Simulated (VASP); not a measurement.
# SnO (Cmc2_1) in VASP: relaxation of the atoms with PBE

Aim: the relaxation of the atoms of SnO with PBE.

Program: VASP 6.6.1. These are calculated values, not measurements. Logs are shortened: lines on timing, memory, paths and dates and some standing lists are left out, and cuts for length are marked.

**1. The cell of the first run**

The typed cell holds 8 atoms: a = 3.721 Å, b = 3.721 Å, c = 10.893 Å, α = 90.00°, β = 90.00°, γ = 97.68°.

**2. Relaxation of the atoms, PBE (18.68 Å³/atom)**

File INCAR:

```
SYSTEM = SnO
ALGO = Normal
EDIFF = 1E-6
EDIFFG = -0.02
ENCUT = 520
GGA = PE
IBRION = 2
ISIF = 2
ISMEAR = -1
KPAR = 4
LASPH = .TRUE.
LCHARG = .FALSE.
LREAL = .FALSE.
LWAVE = .FALSE.
NELM = 60
NSW = 80
PREC = Accurate
SIGMA = 0.02
```

File KPOINTS:

```
k-points
0
G
  8 8 3
  0 0 0
```

File POSCAR:

```
SnO
1.0
    2.4489652718     -2.8016162709      0.0000000000
    2.4489652718      2.8016162709      0.0000000000
    0.0000000000      0.0000000000     10.8929975289
Sn O
4 4
Direct
    0.0000644613     -0.0000644613     -0.0141813991
   -0.0000644613      0.0000644613      0.4858186009
    0.4996782207      0.5003217793      0.2711709667
    0.5003217793      0.4996782207      0.7711709667
    0.9998128461      0.5000024912      0.3785052162
    0.0001871539      0.4999975088      0.8785052162
    0.4999975088      0.0001871539      0.3785052162
    0.5000024912      0.9998128461      0.8785052162
```

Potentials or basis: VASP PAW PBE potentials, release 64 (Sn_d, O).

Started as:

```sh
$ cat potpaw_PBE.64/Sn_d/POTCAR potpaw_PBE.64/O/POTCAR > POTCAR
$ mpirun -np 4 vasp_std > vasp.out
```

OUTCAR:

```text
SYSTEM = SnO
   EDIFF = 1E-6
   EDIFFG = -0.02
   ENCUT = 520
   GGA = PE
   IBRION = 2
   ISIF = 2
   ISMEAR = -1
   LASPH = .TRUE.
   LREAL = .FALSE.
   NELM = 60
   NSW = 80
   PREC = Accurate

 ion  position               nearest neighbor table
   1  0.000  1.000  0.986-   6 2.20   8 2.20   6 2.20   8 2.20   4 3.39   4 3.39   4 3.65   4 3.65

   2  1.000  0.000  0.486-   5 2.20   7 2.20   7 2.20   5 2.20   3 3.39   3 3.39   3 3.65   3 3.65

   3  0.500  0.500  0.271-   5 2.20   7 2.20   5 2.20   7 2.20   2 3.39   2 3.39   2 3.65   2 3.65

   4  0.500  0.500  0.771-   6 2.20   8 2.20   8 2.20   6 2.20   1 3.39   1 3.39   1 3.65   1 3.65

   5  1.000  0.500  0.379-   3 2.20   2 2.20   2 2.20   3 2.20
   6  0.000  0.500  0.879-   4 2.20   1 2.20   1 2.20   4 2.20
   7  0.500  0.000  0.379-   3 2.20   2 2.20   2 2.20   3 2.20
   8  0.500  1.000  0.879-   4 2.20   1 2.20   1 2.20   4 2.20

  LATTYP: Found a base centered orthorhombic cell.
 ALAT       =     4.8979305436
 B/A-ratio  =     1.1440000000
 C/A-ratio  =     2.2240000000

  Lattice vectors:

 A1 = (   2.4489652718,  -2.8016162709,   0.0000000000)
 A2 = (   2.4489652718,   2.8016162709,   0.0000000000)
 A3 = (   0.0000000000,   0.0000000000,  10.8929975289)

Analysis of symmetry for initial positions (statically):
=====================================================================
 Subroutine PRICEL returns:
 Original cell was already a primitive cell.

 Routine SETGRP: Setting up the symmetry group for a
 base centered orthorhombic supercell.

 Subroutine GETGRP returns: Found  4 space group operations
 (whereof  2 operations were pure point group operations)
 out of a pool of  8 trial point group operations.

The static configuration has the point symmetry C_1h.
 The point group associated with its full space group is C_2v.

Analysis of symmetry for dynamics (positions and initial velocities):
=====================================================================
 Subroutine PRICEL returns:
 Original cell was already a primitive cell.

 Routine SETGRP: Setting up the symmetry group for a
 base centered orthorhombic supercell.

 Subroutine GETGRP returns: Found  4 space group operations
 (whereof  2 operations were pure point group operations)
 out of a pool of  8 trial point group operations.

The dynamic configuration has the point symmetry C_1h.
 The point group associated with its full space group is C_2v.

 Subroutine INISYM returns: Found  4 space group operations
 (whereof  2 operations are pure point group operations),
 and found     1 'primitive' translations

----------------------------------------------------------------------------------------

                                     Primitive cell

  volume of cell :     149.4750

  direct lattice vectors                    reciprocal lattice vectors
     2.448965272 -2.801616271  0.000000000     0.204167861 -0.178468410  0.000000000
     2.448965272  2.801616271  0.000000000     0.204167861  0.178468410  0.000000000
     0.000000000  0.000000000 10.892997529     0.000000000  0.000000000  0.091802096

  length of vectors
     3.721086485  3.721086485 10.892997529     0.271174277  0.271174277  0.091802096

  position of ions in fractional coordinates (direct lattice)
     0.000064461  0.999935539  0.985818601
     0.999935539  0.000064461  0.485818601
     0.499678221  0.500321779  0.271170967
     0.500321779  0.499678221  0.771170967
     0.999812846  0.500002491  0.378505216
     0.000187154  0.499997509  0.878505216
     0.499997509  0.000187154  0.378505216
     0.500002491  0.999812846  0.878505216

  ion indices of the primitive-cell ions
   primitive index   ion index
                 1           1
                 2           2
                 3           3
                 4           4
                 5           5
                 6           6
                 7           7
                 8           8

----------------------------------------------------------------------------------------

 KPOINTS: k-points

Automatic generation of k-mesh.
 Grid dimensions read from file:
[... 48 lines left out ...]
   number of dos      NEDOS =    301   number of ions     NIONS =      8
   total plane-waves  NPLWV =  65856
   dimension x,y,z NGX =    28 NGY =   28 NGZ =   84
   dimension x,y,z NGXF=    56 NGYF=   56 NGZF=  168
   ions per type =               4   4
   NGX,Y,Z   is equivalent  to a cutoff of  12.51, 12.51, 12.82 a.u.
   NGXF,Y,Z  is equivalent  to a cutoff of  25.02, 25.02, 25.64 a.u.
 SYSTEM =  SnO
   PREC   = accura    normal or accurate (medium, high low for compatibility)
   ISTART =      0    job   : 0-new  1-cont  2-samecut
   ICHARG =      2    charge: 1-file 2-atom 10-const
   ISPIN  =      1    spin polarized calculation?
   LNONCOLLINEAR =      F non collinear calculations
   LSORBIT =      F    spin-orbit coupling
   LASPH  =      T    aspherical Exc in radial PAW
   ENCUT  =  520.0 eV  38.22 Ry    6.18 a.u.   6.92  6.92 20.25*2*pi/ulx,y,z
   NELM   =     60;   NELMIN=  2; NELMDL= -5     # of ELM steps
   EDIFF  = 0.1E-05   stopping-criterion for ELM
   LREAL  =      F    real-space projection
   EDIFFG = -.2E-01   stopping-criterion for IOM
   NSW    =     80    number of steps for IOM
   IBRION =      2    ionic relax: 0-MD 1-quasi-New 2-CG
   NFREE  =      1    steps in history (QN), initial steepest desc. (CG)
   ISIF   =      2    stress and relaxation
   ISYM   =      2    0-nonsym 1-usesym 2-fastsym
   POTIM  = 0.5000    time-step for ionic-motion
   TEBEG  =    0.0;   TEEND  =   0.0 temperature during run
   PSTRESS=    0.0 pullay stress
   NELECT =      80.0000    total number of electrons
   NUPDOWN=      -1.0000    fix difference up-down
   EMIN   =  10.00;   EMAX   =-10.00  energy-range for DOS
   EFERMI =   0.00;   METHOD = LEGACY
   ISMEAR =    -1;   SIGMA  =   0.02  broadening in eV -4-tet -1-fermi 0-gaus
   EFERMI_NEDOS =   21; number of points for ismear=-14 and -15
   IALGO  =     38    algorithm
   IMIX   =      4    mixing-type and parameters
     AMIX     =   0.40;   BMIX     =  1.00
     AMIX_MAG =   1.60;   BMIX_MAG =  1.00
  volume/ion in A,a.u.               =      18.68       126.09
  Fermi-wavevector in a.u.,A,eV,Ry     =   1.329174  2.511775 24.037471  1.766704
  Thomas-Fermi vector in A             =   2.458356
   LORBIT       =      0    0 simple, 1 ext, 2 COOP (PROOUT), +10 PAW based schemes
   GGA     = PE    functional components
   LHFCALC =     F    Hartree Fock is set to
   AEXX    =    0.0000 exact exchange contribution
   IVDW    =     0    specifies the selected vdW correction
   LEPSILON=     F    determine dielectric tensor
   LRPA    =     F    only Hartree local field effects (RPA)
 conjugate gradient relaxation of ions
 non-spin polarized calculation
  energy-cutoff  :      520.00
  volume of cell :      149.48
 maximum number of plane-waves:      4057
   NGX = 13   NGY = 13   NGZ = 41

--------------------------------------- Ionic step        1  -------------------------------------------

 number of electron      79.9999996 magnetization

 Free energy of the ion-electron system (eV)
  ---------------------------------------------------
  ext. energy  EPLUGINS =         0.00000000
  ---------------------------------------------------
  free energy    TOTEN  =       -44.38531938 eV

  energy without entropy =      -44.38531935  energy(sigma->0) =      -44.38531936

------------------------ aborting loop because EDIFF is reached ----------------------------------------

  FORCE on cell =-STRESS in cart. coord.  units (eV):
  Direction    XX          YY          ZZ          XY          YZ          ZX
  --------------------------------------------------------------------------------------
  -------------------------------------------------------------------------------------
  Total       19.2838271     -0.2762692      4.3408291      0.0000000      0.0000000      0.0000000
  in kB      206.6974569     -2.9612456     46.5280219      0.0000000      0.0000000      0.0000000
  external PRESSURE =      83.4214111 kB  Pullay stress =       0.0000000 kB

 VOLUME and BASIS-vectors are now :
 -----------------------------------------------------------------------------
  energy-cutoff  :      520.00
  volume of cell :      149.48
      direct lattice vectors                 reciprocal lattice vectors
     2.448965272 -2.801616271  0.000000000     0.204167861 -0.178468410  0.000000000
     2.448965272  2.801616271  0.000000000     0.204167861  0.178468410  0.000000000
     0.000000000  0.000000000 10.892997529     0.000000000  0.000000000  0.091802096

 POSITION                                       TOTAL-FORCE (eV/Angst)
 -----------------------------------------------------------------------------------
      2.44897      2.80126     10.73852         0.000000      0.000371      1.055159
      2.44897     -2.80126      5.29202         0.000000     -0.000371      1.055159
      2.44897      0.00180      2.95386         0.000000     -0.005076     -1.053392
      2.44897     -0.00180      8.40036         0.000000      0.005076     -1.053392
      3.67300     -1.40028      4.12306         0.006826      0.002540     -0.000884
      1.22493      1.40028      9.56956        -0.006826     -0.002540     -0.000884
      1.22493     -1.40028      4.12306        -0.006826      0.002540     -0.000884
      3.67300      1.40028      9.56956         0.006826     -0.002540     -0.000884
 -----------------------------------------------------------------------------------
    total drift:                               -0.000000      0.000000     -0.001152

  FREE ENERGIE OF THE ION-ELECTRON SYSTEM (eV)
  ---------------------------------------------------
  free  energy   TOTEN  =       -44.3853193801 eV

  energy  without entropy=      -44.3853193460  energy(sigma->0) =      -44.38531936

--------------------------------------- Ionic step        2  -------------------------------------------

 number of electron      79.9999985 magnetization

 Free energy of the ion-electron system (eV)
  ---------------------------------------------------
  ext. energy  EPLUGINS =         0.00000000
  ---------------------------------------------------
  free energy    TOTEN  =       -44.49014801 eV

  energy without entropy =      -44.49011986  energy(sigma->0) =      -44.49013393

 E-fermi :   6.5905     XC(G=0):  -9.8580

 val. band max:        6.4999725380   @ k =   0.0000   0.0000   0.0000
 cond. band min:       6.6788119048   @ k =   0.5000   0.5000   0.0000
 fundamental gap:      0.1788393667
 Fermi energy:         6.5904737370

 k-point     1 :       0.0000    0.0000    0.0000
  band No.  band energies     occupation
      1     -15.4468      2.00000
      2     -15.4415      2.00000
      3     -15.0971      2.00000
      4     -15.0914      2.00000
      5     -15.0823      2.00000
      6     -15.0613      2.00000
[... 1213 lines left out ...]
     47      11.5053      0.00000
     48      11.6674      0.00000

 [... further k-points ...]

------------------------ aborting loop because EDIFF is reached ----------------------------------------

  FORCE on cell =-STRESS in cart. coord.  units (eV):
  Direction    XX          YY          ZZ          XY          YZ          ZX
  --------------------------------------------------------------------------------------
  -------------------------------------------------------------------------------------
  Total       16.9208298     -2.8804012     -0.2985047      0.0000000      0.0000000      0.0000000
  in kB      181.3692103    -30.8741413     -3.1995811      0.0000000      0.0000000      0.0000000
  external PRESSURE =      49.0984960 kB  Pullay stress =       0.0000000 kB

 VOLUME and BASIS-vectors are now :
 -----------------------------------------------------------------------------
  energy-cutoff  :      520.00
  volume of cell :      149.48
      direct lattice vectors                 reciprocal lattice vectors
     2.448965272 -2.801616271  0.000000000     0.204167861 -0.178468410  0.000000000
     2.448965272  2.801616271  0.000000000     0.204167861  0.178468410  0.000000000
     0.000000000  0.000000000 10.892997529     0.000000000  0.000000000  0.091802096

 POSITION                                       TOTAL-FORCE (eV/Angst)
 -----------------------------------------------------------------------------------
      2.44897      2.80127     10.78942         0.000000     -0.001365     -0.012998
      2.44897     -2.80127      5.34292         0.000000      0.001365     -0.012998
      2.44897      0.00156      2.90305         0.000000     -0.003750      0.013303
      2.44897     -0.00156      8.34955         0.000000      0.003750      0.013303
      3.67332     -1.40015      4.12301         0.000474      0.000982     -0.000152
      1.22461      1.40015      9.56951        -0.000474     -0.000982     -0.000152
      1.22461     -1.40015      4.12301        -0.000474      0.000982     -0.000152
      3.67332      1.40015      9.56951         0.000474     -0.000982     -0.000152
 -----------------------------------------------------------------------------------
    total drift:                               -0.000001      0.000000     -0.000394

  FREE ENERGIE OF THE ION-ELECTRON SYSTEM (eV)
  ---------------------------------------------------
  free  energy   TOTEN  =       -44.4901480066 eV

  energy  without entropy=      -44.4901198596  energy(sigma->0) =      -44.49013393

 reached required accuracy - stopping structural energy minimisation
```

It took 3 min on 4 MPI ranks of Intel Xeon Platinum 8259CL at 2.50GHz (Skylake/Cascade Lake), shared host; peak memory 0.39 GiB.

Results:

| Quantity | Value |
| --- | --- |
| Free energy | -44.4901 eV |
| Energy gained by relaxing | 13.1 meV/atom |
| Ionic steps | 2 |
| Pressure after relaxing | 4.9 GPa |
| Largest force after relaxing | 0.014 eV/Å |
| Band gap on the k mesh | 0.18 eV |

Forces in eV/Å, atoms in the order of the input:
```
Sn   0.000 -0.001 -0.013
Sn   0.000  0.001 -0.013
Sn   0.000 -0.004  0.013
Sn   0.000  0.004  0.013
O    0.000  0.001  0.000
O    0.000 -0.001  0.000
O    0.000  0.001  0.000
O    0.000 -0.001  0.000
```

The path:
| step | energy change (eV) | largest force (eV/Å) | pressure (GPa) |
| --- | --- | --- | --- |
| 1 | 0.0000 | 1.0552 | 8.34 |
| 2 | -0.1048 | 0.0138 | 4.91 |

Final structure:
```cif
data_structure
_symmetry_space_group_name_H-M 'P 1'
_symmetry_Int_Tables_number 1
_cell_length_a 3.7211
_cell_length_b 3.7211
_cell_length_c 10.8930
_cell_angle_alpha 90.000
_cell_angle_beta 90.000
_cell_angle_gamma 97.685
_cell_volume 149.48
loop_
_atom_site_label
_atom_site_type_symbol
_atom_site_fract_x
_atom_site_fract_y
_atom_site_fract_z
_atom_site_occupancy
Sn1 Sn 0.00006 0.99994 0.99049 1
Sn2 Sn 0.99994 0.00006 0.49049 1
Sn3 Sn 0.49972 0.50028 0.26651 1
Sn4 Sn 0.50028 0.49972 0.76651 1
O1 O 0.99986 0.50009 0.37850 1
O2 O 0.00014 0.49991 0.87850 1
O3 O 0.49991 0.00014 0.37850 1
O4 O 0.50009 0.99986 0.87850 1
```

Caveat: semilocal functionals underestimate gaps, and a narrow one can read as zero; spin-orbit coupling is left out, which moves the levels of the heavy elements.
